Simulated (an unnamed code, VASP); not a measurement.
Two plane-wave programs on In2Te2O

```
In Te O
1.0
     2.11309    1.21999    9.56911
    -2.11309    1.21999    9.56911
     0.00000   -2.43998    9.56911
In Te O
2 2 1
Direct
  0.16721 0.16721 0.16721
  0.61033 0.61033 0.61033
  0.78421 0.78421 0.78421
  0.99504 0.99504 0.99504
  0.23821 0.23821 0.23821
```

Alike in both runs: functional PBE; k mesh 4 × 4 × 4; occupations gaussian, width 0.15 eV; no spin polarisation.

The unnamed code relaxed the structure, and its values are those at the end. VASP's run is a single point on that final structure, the one shown.

|  | VASP | unnamed code |
| --- | --- | --- |
| version | VASP 6.6.1 | unnamed code |
| potentials or method | VASP PAW PBE potentials, release 64 (In_d, Te, O) | scalar-relativistic, plane waves, PAW |
| plane-wave cutoff (eV) | 520 | 420 |
| valence electrons in the cell | 44 | 64 |

|  | VASP | unnamed code | unnamed code less VASP |
| --- | --- | --- | --- |
| gap on the k mesh at the Fermi level (eV) | 0.27 | 0.29 | +0.022 |
| least direct gap on the mesh (eV) | 0.28 | 0.30 | +0.023 |
| pressure (GPa) | 0.3 | 0.3 | -0.03 |
| rms of the force components (eV/Å) | 0.023 | 0.005 | -0.0183 |

VASP's potentials hold 44 valence electrons a cell and the unnamed code's 64, so a difference there can come from the potentials and not from the codes.

The k mesh is coarse, so the values compare programs but aren't converged. Neither program's run includes spin-orbit coupling.

Cost of the runs:

- unnamed code: 182 s of wall time on 1 thread of an Intel Xeon at 2.5 GHz (Skylake/Cascade Lake), started by `dft run input.yaml --threads 1 --pin off --max-ram 2560MiB --backend cpu --events-out ev --progress --plain --runs-dir out`.

Each time is that of a single run on a shared host, so it is rough. The unnamed code's time covers its whole relaxation, of 8 steps. The unnamed code was a development build.
